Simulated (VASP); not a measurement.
A run of VASP 6.6.1 is set up as follows.

INCAR

```
ALGO = Normal
EDIFF = 1E-7
EDIFFG = -0.04
ENCUT = 500
GGA = PE
GGA_COMPAT = False
IBRION = 2
ISIF = 3
ISMEAR = 0
LASPH = True
LCHARG = False
LREAL = False
LWAVE = False
NELM = 120
NELMIN = 4
NSW = 90
PREC = Accurate
SIGMA = 0.1
```

The input KPOINTS:

```
k-points
0
Gamma
  6 6 6
```

POSCAR

```
InAu2
1.0
    0.0000000000      3.2375579514      3.2375579514
    3.2375579514      0.0000000000      3.2375579514
    3.2375579514      3.2375579514      0.0000000000
In Au
1 2
Direct
    0.0000000000      0.0000000000      0.0000000000
    0.2500000000      0.2500000000      0.2500000000
    0.7500000000      0.7500000000      0.7500000000
```

Potentials or basis: VASP PAW PBE potentials, release 64 (In_d, Au).

The run is started by

```console
$ cat potpaw_PBE.64/In_d/POTCAR potpaw_PBE.64/Au/POTCAR > POTCAR
$ mpirun -np 1 vasp_std > vasp.out
```

Q: Predict the relaxed cell.

A: a = 4.589 Å, b = 4.589 Å, c = 4.589 Å, α = 60.00°, β = 60.00°, γ = 60.00°.

Q: Predict the space group after relaxing (to 0.1 Å).

A: Fm-3m (No. 225).

Final structure:
```
CELL_PARAMETERS angstrom
0.00000 3.24460 3.24460
3.24460 0.00000 3.24460
3.24460 3.24460 0.00000
ATOMIC_POSITIONS crystal
In 0.00000 0.00000 0.00000
Au 0.25000 0.25000 0.25000
Au 0.75000 0.75000 0.75000
```

The PBE cell relaxation behind this (3 atoms in its input) took 56 s of wall time on one MPI rank of Intel Xeon 8481C. The host was shared, so the time is rough.
